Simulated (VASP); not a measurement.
Write the native input for VASP 6.6.1 that does the following.

```
Task                   : single point
Functional             : LDA
Potentials or basis    : VASP PAW LDA potentials, release 64 (Y_sv, Se)
Cutoff                 : 520 eV
k mesh                 : 14 × 14 × 14
Occupations            : gaussian, width 0.15 eV
Spin                   : no spin polarisation
Dipole correction      : no
Further INCAR settings : ALGO = Fast; EDIFF = 1e-06; NBANDS = 16
```

The structure of YSe lies in POSCAR:

```
YSe
1.0
    0.0000000000      2.8965625000      2.8965625000
    2.8750000000      0.0215625000      2.8750000000
    2.8750000000      2.8750000000      0.0215625000
Y Se
1 1
Direct
    0.0000000000      0.0000000000      0.0000000000
    0.5000000000      0.5000000000      0.5000000000
```

This cell differs from its parent crystal: strain +0.0150 x Voigt [0, 0, 0, 1, 0, 0].

These files were run (other wordings do the same):

INCAR

```
PREC = Accurate
ENCUT = 520
EDIFF = 1E-6
ISMEAR = 0
SIGMA = 0.15
LREAL = False
LASPH = True
NELM = 80
ALGO = Fast
ISIF = 2
LWAVE = False
LCHARG = False
GGA = CA
NBANDS = 16
```

KPOINTS

```
Automatic mesh
0
Gamma
  14 14 14
```

Potentials or basis: VASP PAW LDA potentials, release 64 (Y_sv, Se).

Command:

```sh
$ cat potpaw_LDA.64/Y_sv/POTCAR potpaw_LDA.64/Se/POTCAR > POTCAR
$ mpirun -np 1 vasp_std > vasp.out
```

Results of the run:

| Item | Value |
| --- | --- |
| Pressure | -4.5 GPa |
| Band gap on the k mesh | zero (an odd number of electrons rules out a gap without spin polarisation) |

Caveat: the cell differs from its parent crystal (strain +0.0150 x Voigt [0, 0, 0, 1, 0, 0]); the cell stands under tension; an odd number of electrons without spin polarisation forces a metal; a magnetic or distorted state may lie lower.

Run time: 3.3 min on 1 thread of Oxide Virtual Turin-like Processor, with other jobs on the host, peak memory 0.44 GiB.
